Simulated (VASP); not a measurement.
# BaRh2 in VASP: notebook

BaRh2 is run at these levels: LDA; tasks: single point.

Everything below comes from runs of VASP 6.6.1. Logs are shortened: lines on timing, memory, paths and dates and some standing lists are left out, and cuts for length are marked.

**1. The cell of the first run**

It takes space group Cm (No. 8, monoclinic). The conventional cell has a = 9.694 Å, b = 5.597 Å, c = 5.597 Å, α = 90.00°, β = 125.26°, γ = 90.00°. Ba (site symmetry m) has 12 Rh at 3.28 to 3.30 Å and 4 Ba at 3.43 Å within 4.3 Å. Ba (site symmetry m) has 12 Rh at 3.26 to 3.29 Å and 4 Ba at 3.43 Å within 4.3 Å. Rh (site symmetry m) has 6 Rh at 2.80 Å and 6 Ba at 3.28 Å within 3.7 Å. Rh (site symmetry 1) has 6 Rh at 2.78 to 2.81 Å and 6 Ba at 3.28 Å within 3.7 Å. Rh (site symmetry m) has 6 Rh at 2.78 to 2.81 Å and 6 Ba at 3.26 to 3.30 Å within 3.7 Å.

**2. Single point, LDA**

The input, INCAR:

```
PREC = Accurate ; ENCUT = 520
EDIFF = 1E-6 ; ISMEAR = 1
SIGMA = 0.1 ; LREAL = False
LASPH = True ; NELM = 80
ALGO = Normal ; ISIF = 2
LWAVE = False ; LCHARG = True
GGA = CA ; LELF = True
LVHAR = True ; NBANDS = 49
```

The input, KPOINTS:

```
regular mesh
0
Gamma
  5 5 5
```

The input, POSCAR:

```
BaRh2
1.0
    0.0000000000      3.9574050000      3.9574050000
    3.9574050000      0.0000000000      3.9574050000
    3.9574050000      3.9574050000      0.0000000000
Ba Rh
2 4
Direct
    0.5000000000      0.5000000000      0.5000000000
    0.7500000000      0.7500000000      0.7500000000
    0.1250000000      0.1250000000      0.6250000000
    0.1250000000      0.6250000000      0.1250000000
    0.1250000000      0.1250000000      0.1250000000
    0.6275269084      0.1224730916      0.1275269084
```

Potentials or basis: VASP PAW LDA potentials, release 64 (Ba_sv, Rh_pv).

Started as:

```console
$ cat potpaw_LDA.64/Ba_sv/POTCAR potpaw_LDA.64/Rh_pv/POTCAR > POTCAR
$ mpirun -np 1 vasp_std > vasp.out
```

OUTCAR:

```text
PREC = Accurate
   ENCUT = 520
   EDIFF = 1E-6
   ISMEAR = 1
   LREAL = False
   LASPH = True
   NELM = 80
   ISIF = 2
   GGA = CA

 ion  position               nearest neighbor table
   1  0.500  0.500  0.500-   6 3.28   6 3.28   5 3.28   5 3.28   4 3.28   3 3.28   4 3.28   5 3.28
                             3 3.28   4 3.28   3 3.28   6 3.30   2 3.43   2 3.43   2 3.43   2 3.43
   2  0.750  0.750  0.750-   6 3.26   5 3.28   5 3.28   5 3.28   3 3.28   3 3.28   4 3.28   3 3.28
                             4 3.28   4 3.28   6 3.29   6 3.29   1 3.43   1 3.43   1 3.43   1 3.43
   3  0.125  0.125  0.625-   5 2.80   4 2.80   5 2.80   4 2.80   6 2.80   6 2.80   2 3.28   2 3.28
                             1 3.28   1 3.28   2 3.28   1 3.28
   4  0.125  0.625  0.125-   6 2.78   5 2.80   3 2.80   3 2.80   5 2.80   6 2.81   2 3.28   1 3.28
                             1 3.28   2 3.28   2 3.28   1 3.28
   5  0.125  0.125  0.125-   6 2.78   4 2.80   3 2.80   3 2.80   4 2.80   6 2.81   2 3.28   1 3.28
                             2 3.28   1 3.28   2 3.28   1 3.28
   6  0.628  0.122  0.128-   4 2.78   5 2.78   3 2.80   3 2.80   4 2.81   5 2.81   2 3.26   1 3.28
                             1 3.28   2 3.29   2 3.29   1 3.30

  LATTYP: Found a face centered cubic cell.
 ALAT       =     7.9148100000

  Lattice vectors:

 A1 = (   0.0000000000,   3.9574050000,   3.9574050000)
 A2 = (   3.9574050000,   0.0000000000,   3.9574050000)
 A3 = (   3.9574050000,   3.9574050000,   0.0000000000)

Analysis of symmetry for initial positions (statically):
=====================================================================
 Subroutine PRICEL returns:
 Original cell was already a primitive cell.

 Routine SETGRP: Setting up the symmetry group for a
 face centered cubic supercell.

 Subroutine GETGRP returns: Found  2 space group operations
 (whereof  2 operations were pure point group operations)
 out of a pool of 48 trial point group operations.

The static configuration has the point symmetry C_1h.

Analysis of symmetry for dynamics (positions and initial velocities):
=====================================================================
 Subroutine PRICEL returns:
 Original cell was already a primitive cell.

 Routine SETGRP: Setting up the symmetry group for a
 face centered cubic supercell.

 Subroutine GETGRP returns: Found  2 space group operations
 (whereof  2 operations were pure point group operations)
 out of a pool of 48 trial point group operations.

The dynamic configuration has the point symmetry C_1h.

 Subroutine INISYM returns: Found  2 space group operations
 (whereof  2 operations are pure point group operations),
 and found     1 'primitive' translations

----------------------------------------------------------------------------------------

                                     Primitive cell

  volume of cell :     123.9543

  direct lattice vectors                    reciprocal lattice vectors
     0.000000000  3.957405000  3.957405000    -0.126345421  0.126345421  0.126345421
     3.957405000  0.000000000  3.957405000     0.126345421 -0.126345421  0.126345421
     3.957405000  3.957405000  0.000000000     0.126345421  0.126345421 -0.126345421

  length of vectors
     5.596615823  5.596615823  5.596615823     0.218836688  0.218836688  0.218836688

  position of ions in fractional coordinates (direct lattice)
     0.500000000  0.500000000  0.500000000
     0.750000000  0.750000000  0.750000000
     0.125000000  0.125000000  0.625000000
     0.125000000  0.625000000  0.125000000
     0.125000000  0.125000000  0.125000000
     0.627526908  0.122473092  0.127526908

  ion indices of the primitive-cell ions
   primitive index   ion index
                 1           1
                 2           2
                 3           3
                 4           4
                 5           5
                 6           6

----------------------------------------------------------------------------------------

 KPOINTS: regular mesh

Automatic generation of k-mesh.
 Grid dimensions read from file:
 generate k-points for:    5    5    5

 Generating k-lattice:

  Cartesian coordinates                     Fractional coordinates (reciprocal lattice)
    -0.025269084  0.025269084  0.025269084     0.200000000  0.000000000  0.000000000
     0.025269084 -0.025269084  0.025269084     0.000000000  0.200000000  0.000000000
     0.025269084  0.025269084 -0.025269084     0.000000000  0.000000000  0.200000000

  Length of vectors
     0.043767338  0.043767338  0.043767338

  Shift w.r.t. Gamma in fractional coordinates (k-lattice)
     0.000000000  0.000000000  0.000000000

 Subroutine IBZKPT returns following result:
 ===========================================

 Found     39 irreducible k-points:

 Following reciprocal coordinates:
            Coordinates               Weight
  0.000000  0.000000  0.000000      1.000000
  0.200000  0.000000  0.000000      2.000000
  0.000000  0.200000  0.000000      4.000000
  0.000000  0.000000  0.200000      2.000000
  0.400000  0.000000  0.000000      2.000000
  0.000000  0.400000  0.000000      4.000000
[... 16 lines left out ...]
 -0.400000  0.000000  0.200000      2.000000
 -0.200000  0.200000  0.000000      4.000000
 [... further k-points ...]
   k-points           NKPTS =     39   k-points in BZ     NKDIM =     39   number of bands    NBANDS=     49
   number of dos      NEDOS =    301   number of ions     NIONS =      6
   total plane-waves  NPLWV =  74088
   dimension x,y,z NGX =    42 NGY =   42 NGZ =   42
   dimension x,y,z NGXF=    84 NGYF=   84 NGZF=   84
   ions per type =               2   4
   NGX,Y,Z   is equivalent  to a cutoff of  12.48, 12.48, 12.48 a.u.
   NGXF,Y,Z  is equivalent  to a cutoff of  24.95, 24.95, 24.95 a.u.
 SYSTEM =  unknown system
   PREC   = accura    normal or accurate (medium, high low for compatibility)
   ISTART =      0    job   : 0-new  1-cont  2-samecut
   ICHARG =      2    charge: 1-file 2-atom 10-const
   ISPIN  =      1    spin polarized calculation?
   LNONCOLLINEAR =      F non collinear calculations
   LSORBIT =      F    spin-orbit coupling
   LASPH  =      T    aspherical Exc in radial PAW
   ENCUT  =  520.0 eV  38.22 Ry    6.18 a.u.  10.41 10.41 10.41*2*pi/ulx,y,z
   NELM   =     80;   NELMIN=  2; NELMDL= -5     # of ELM steps
   EDIFF  = 0.1E-05   stopping-criterion for ELM
   LREAL  =      F    real-space projection
   EDIFFG = 0.1E-04   stopping-criterion for IOM
   NSW    =      0    number of steps for IOM
   IBRION =     -1    ionic relax: 0-MD 1-quasi-New 2-CG
   NFREE  =      0    steps in history (QN), initial steepest desc. (CG)
   ISIF   =      2    stress and relaxation
   ISYM   =      2    0-nonsym 1-usesym 2-fastsym
   POTIM  = 0.5000    time-step for ionic-motion
   TEBEG  =    0.0;   TEEND  =   0.0 temperature during run
   PSTRESS=    0.0 pullay stress
   NELECT =      80.0000    total number of electrons
   NUPDOWN=      -1.0000    fix difference up-down
   EMIN   =  10.00;   EMAX   =-10.00  energy-range for DOS
   EFERMI =   0.00;   METHOD = LEGACY
   ISMEAR =     1;   SIGMA  =   0.10  broadening in eV -4-tet -1-fermi 0-gaus
   EFERMI_NEDOS =   21; number of points for ismear=-14 and -15
   IALGO  =     38    algorithm
   IMIX   =      4    mixing-type and parameters
     AMIX     =   0.40;   BMIX     =  1.00
     AMIX_MAG =   1.60;   BMIX_MAG =  1.00
  volume/ion in A,a.u.               =      20.66       139.41
  Fermi-wavevector in a.u.,A,eV,Ry     =   1.414765  2.673518 27.232880  2.001560
  Thomas-Fermi vector in A             =   2.536273
   LORBIT       =      0    0 simple, 1 ext, 2 COOP (PROOUT), +10 PAW based schemes
   GGA     = CA    functional components
   LHFCALC =     F    Hartree Fock is set to
   AEXX    =    0.0000 exact exchange contribution
   IVDW    =     0    specifies the selected vdW correction
   LEPSILON=     F    determine dielectric tensor
   LRPA    =     F    only Hartree local field effects (RPA)
 non-spin polarized calculation
 Methfessel and Paxton  Order N= 1 SIGMA  =   0.10
  energy-cutoff  :      520.00
  volume of cell :      123.95
 maximum number of plane-waves:      3383
 NGX is ok and might be reduce to    42
   NGX = 21   NGY = 21   NGZ = 21

 number of electron      79.9999987 magnetization

 Free energy of the ion-electron system (eV)
  ---------------------------------------------------
  ext. energy  EPLUGINS =         0.00000000
  ---------------------------------------------------
  free energy    TOTEN  =       -39.43759423 eV

  energy without entropy =      -39.42795548  energy(sigma->0) =      -39.43438132

 E-fermi :   6.2364     XC(G=0): -11.9455

 val. band max:        6.2277035957   @ k =   0.0000   0.4000   0.0000
 cond. band min:       6.2481192542   @ k =  -0.4000   0.4000  -0.4000
 fundamental gap:      0.0204156586
 Fermi energy:         6.2363512149

 k-point     1 :       0.0000    0.0000    0.0000
  band No.  band energies     occupation
      1     -39.3888      2.00000
      2     -39.0916      2.00000
      3     -39.0915      2.00000
      4     -39.0914      2.00000
      5     -38.9232      2.00000
      6     -38.9231      2.00000
[... 41 lines left out ...]
     48      10.2975      0.00000
     49      10.2976      0.00000

 k-point     2 :       0.2000    0.0000    0.0000
  band No.  band energies     occupation
      1     -39.3642      2.00000
      2     -39.0973      2.00000
      3     -39.0834      2.00000
      4     -39.0830      2.00000
      5     -38.9173      2.00000
      6     -38.9171      2.00000
[... 41 lines left out ...]
     48      10.1971      0.00000
     49      10.1973      0.00000

 k-point     3 :       0.0000    0.2000    0.0000
  band No.  band energies     occupation
      1     -39.3642      2.00000
      2     -39.0971      2.00000
      3     -39.0834      2.00000
      4     -39.0831      2.00000
      5     -38.9172      2.00000
      6     -38.9171      2.00000
[... 1081 lines left out ...]
     48      10.5887      0.00000
     49      10.6833      0.00000

 k-point    24 :      -0.2000    0.2000    0.0000
  band No.  band energies     occupation
      1     -39.3285      2.00000
      2     -39.1168      2.00000
      3     -39.0740      2.00000
      4     -39.0641      2.00000
      5     -38.9142      2.00000
      6     -38.9011      2.00000
[... 41 lines left out ...]
     48      10.0640      0.00000
     49      10.0759      0.00000

 [... further k-points ...]

------------------------ aborting loop because EDIFF is reached ----------------------------------------

  FORCE on cell =-STRESS in cart. coord.  units (eV):
  Direction    XX          YY          ZZ          XY          YZ          ZX
  --------------------------------------------------------------------------------------
  -------------------------------------------------------------------------------------
  Total       -5.4443569     -5.4412630     -5.4443569     -0.0015361      0.0015360      0.0001422
  in kB      -70.3713165    -70.3313263    -70.3713165     -0.0198543      0.0198533      0.0018386
  external PRESSURE =     -70.3579864 kB  Pullay stress =       0.0000000 kB

 VOLUME and BASIS-vectors are now :
 -----------------------------------------------------------------------------
  energy-cutoff  :      520.00
  volume of cell :      123.95
      direct lattice vectors                 reciprocal lattice vectors
     0.000000000  3.957405000  3.957405000    -0.126345421  0.126345421  0.126345421
     3.957405000  0.000000000  3.957405000     0.126345421 -0.126345421  0.126345421
     3.957405000  3.957405000  0.000000000     0.126345421  0.126345421 -0.126345421

 POSITION                                       TOTAL-FORCE (eV/Angst)
 -----------------------------------------------------------------------------------
      3.95741      3.95741      3.95741         0.009832      0.017090     -0.009832
      5.93611      5.93611      5.93611         0.009773      0.018111     -0.009773
      2.96805      2.96805      0.98935        -0.018722     -0.006677      0.018722
      2.96805      0.98935      2.96805        -0.013467      0.010878     -0.018726
      0.98935      0.98935      0.98935         0.018726      0.010878      0.013467
      0.98935      2.98805      2.96805        -0.006141     -0.050280      0.006141
 -----------------------------------------------------------------------------------
    total drift:                               -0.000001      0.000233      0.000001

  FREE ENERGIE OF THE ION-ELECTRON SYSTEM (eV)
  ---------------------------------------------------
  free  energy   TOTEN  =       -39.4375942332 eV

  energy  without entropy=      -39.4279554825  energy(sigma->0) =      -39.43438132
```

Wall time 6.2 min (1 thread of AMD EPYC 7R13, shared host); peak memory 0.3 GiB.

Results:

```
Free energy            : -39.4376 eV
Pressure               : -7.0 GPa
Largest force          : 0.051 eV/Å
Band gap on the k mesh : zero (bands 40 and 41 overlap by 0.72 eV)
```

Forces in eV/Å, atoms in the order of the input:
```
Ba   0.010  0.017 -0.010
Ba   0.010  0.018 -0.010
Rh  -0.019 -0.007  0.019
Rh  -0.013  0.011 -0.019
Rh   0.019  0.011  0.013
Rh  -0.006 -0.050  0.006
```

Caveat: the cell stands under tension; spin-orbit coupling is left out, which moves the levels of the heavy elements.

**3. Single point, LDA**

The input, INCAR:

```
PREC     = Accurate       # precision mode
ENCUT    = 520            # plane-wave cutoff, eV
EDIFF    = 1E-6           # SCF threshold, eV
ISMEAR   = 1              # smearing method
SIGMA    = 0.1            # smearing width, eV
LREAL    = False          # projectors in reciprocal space
LASPH    = True           # aspherical terms in the spheres
NELM     = 80             # most SCF steps
ALGO     = Normal         # electronic algorithm
ISIF     = 2              # what is computed and relaxed
LWAVE    = False          # write WAVECAR
LCHARG   = False          # write CHGCAR
NBANDS   = 49             # bands
```

The input, KPOINTS:

```
Automatic mesh
0
Gamma
  5 5 5
```

Changes to POSCAR since step 2:

```diff
@@ -13,2 +13,2 @@
     0.1250000000      0.1250000000      0.1250000000
-    0.6275269084      0.1224730916      0.1275269084
+    0.6250000000      0.1250000000      0.1250000000
```

Potentials or basis: VASP PAW LDA potentials, release 64 (Ba_sv, Rh_pv).

Started as:

```console
$ cat potpaw_LDA.64/Ba_sv/POTCAR potpaw_LDA.64/Rh_pv/POTCAR > POTCAR
$ mpirun -np 1 vasp_std > vasp.out
```

Wall time 71 s (1 thread of Intel Xeon Platinum 8488C (Sapphire Rapids), shared host); peak memory 0.23 GiB.

The run converged. Its results:

```yaml
Free_energy: -39.4381 eV
Pressure: -7.0 GPa
Band_gap_on_the_k_mesh: zero (bands 40 and 41 overlap by 0.72 eV)
```

Levels at points of the mesh, in eV from the Fermi level:
```csv
k point,band 37,band 38,band 39,band 40,band 41,band 42,band 43,band 44
"(0.00, 0.00, 0.00)",-0.22,-0.22,0.58,0.58,1.37,1.37,1.37,2.19
```

Caveat: the cell stands under tension; spin-orbit coupling is left out, which moves the levels of the heavy elements.

The gap in the log of VASP goes by the Fermi energy; the results here count the filled bands.